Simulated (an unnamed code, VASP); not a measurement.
**HBr in VASP and in the unnamed code**

File POSCAR:

```
HBr
1.0
    3.3371903096      0.0000000000      0.0000000000
    0.0000000000      7.5944054978      0.0000000000
    0.0000000000      0.0000000000      7.9484503892
H Br
4 4
Direct
    0.0000000000      0.0000000000      0.0000000000
    0.0000000000      0.5000000000      0.5000000000
    0.5000000000      0.0000000000      0.5000000000
    0.5000000000      0.5000000000      0.0000000000
    0.5000000000      0.0000000000      0.0000000000
    0.5000000000      0.5000000000      0.5000000000
    0.0000000000      0.0000000000      0.5000000000
    0.0000000000      0.5000000000      0.0000000000
```

Contents of INCAR.step1:

```
PREC = Accurate
ENCUT = 520
ISMEAR = 0
SIGMA = 0.02
LREAL = F
LASPH = T
NELM = 100
NBANDS = 26
GGA = PE
ALGO = Normal
EDIFF = 1E-4
LWAVE = T
LCHARG = F
```

Contents of INCAR.step2:

```
PREC = Accurate
ENCUT = 520
EDIFF = 1E-6
ISMEAR = 0
SIGMA = 0.02
LREAL = F
LASPH = T
NELM = 100
ALGO = Normal
ISIF = 2
LWAVE = F
LCHARG = F
METAGGA = R2SCAN
LMIXTAU = T
NBANDS = 26
ISTART = 1
```

KPOINTS

```
regular mesh
0
Gamma
  8 4 4
```

Input for the unnamed code:

```yaml
crystal:
  lattice:
    - [3.3371903096, 0.0, 0.0]
    - [0.0, 7.5944054978, 0.0]
    - [0.0, 0.0, 7.9484503892]
  atoms:
    - { symbol: H, position: [0.0, 0.0, 0.0] }
    - { symbol: H, position: [0.0, 0.5, 0.5] }
    - { symbol: H, position: [0.5, 0.0, 0.5] }
    - { symbol: H, position: [0.5, 0.5, 0.0] }
    - { symbol: Br, position: [0.5, 0.0, 0.0] }
    - { symbol: Br, position: [0.5, 0.5, 0.5] }
    - { symbol: Br, position: [0.0, 0.0, 0.5] }
    - { symbol: Br, position: [0.0, 0.5, 0.0] }
basis:
  ecutwfc: 500
kpoints:
  mp_grid: { grid: [8, 4, 4] }
hamiltonian:
  xc: r2scan
scf:
  occupations: { method: gaussian, width: 0.02 }
output:
  forces: true
  stress: true
  eigenvalues: true
```

Change from the starting cell: strain along c alone, the other axes held, atoms relaxed: +4.5 %.

Alike in both runs: task single point; functional r2SCAN; k mesh 8 × 4 × 4; occupations gaussian, width 0.02 eV; no spin polarisation.

|  | VASP | unnamed code |
| --- | --- | --- |
| version | VASP 6.6.1 | unnamed code |
| potentials or method | VASP PAW PBE potentials, release 64 (H, Br) | scalar-relativistic, plane waves, PAW |
| plane-wave cutoff (eV) | 520 | 500 |
| valence electrons in the cell | 32 | 32 |

```csv
,VASP,unnamed code,unnamed code less VASP
gap on the k mesh at the Fermi level (eV),1.74,1.74,0.000
least direct gap on the mesh (eV),1.88,1.88,+0.001
pressure (GPa),-0.1,0.0,+0.07
"traceless stress, the component that is largest in VASP (GPa)",-0.17,-0.19,-0.027
```

VASP's potentials were made for PBE, not for r2SCAN. The functional is the same, so the differences come from potentials, cutoffs and numerics.
